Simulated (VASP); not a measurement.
A run of VASP 6.6.1:

INCAR

```
SYSTEM = CuO
  ALGO = Normal
  EDIFF = 1E-6
  ENCUT = 820
  GGA = PS
  GGA_COMPAT = .False.
  ISIF = 2
  ISMEAR = -1
  LASPH = .True.
  LCHARG = .False.
  LDAU = .True.
  LDAUJ = 0 0
  LDAUL = 2 -1
  LDAUPRINT = 1
  LDAUTYPE = 2
  LDAUU = 4.5 0
  LMAXMIX = 4
  LREAL = .False.
  LWAVE = .False.
  NBANDS = 46
  NELM = 200
  PREC = Accurate
  SIGMA = 0.05
```

KPOINTS

```
k-points
0
Gamma
  7 7 7
  0 0 0
```

The input POSCAR:

```
CuO
1.0
    4.1609370000      0.0000000000      0.0000000000
    0.0000000000      4.1609370000      0.0000000000
    0.0000000000      0.0000000000      3.8876430000
Cu O
3 3
Direct
    0.5000000000      0.0000000000      0.5000000000
    0.0000000000      0.5000000000      0.5000000000
    0.0000000000      0.0000000000      0.0000000000
    0.0000000000      0.0000000000      0.5000000000
    0.5000000000      0.0000000000      0.0000000000
    0.0000000000      0.5000000000      0.0000000000
```

Potentials or basis: VASP PAW PBE potentials, release 64 (Cu_sv_GW, O).

Launch:

```sh
$ cat potpaw_PBE.64/Cu_sv_GW/POTCAR potpaw_PBE.64/O/POTCAR > POTCAR
$ mpirun -np 1 vasp_std > vasp.out
```

Hardware: 1 thread of AMD EPYC 7R13 Processor (Zen 3), with other jobs on the host.

Problem. How long does it take, and how much memory?

Solution. It took 4.6 min on 1 thread of AMD EPYC 7R13 Processor (Zen 3), on a shared host, peak memory 0.35 GiB. Counts: scf iterations 17, k points 40.
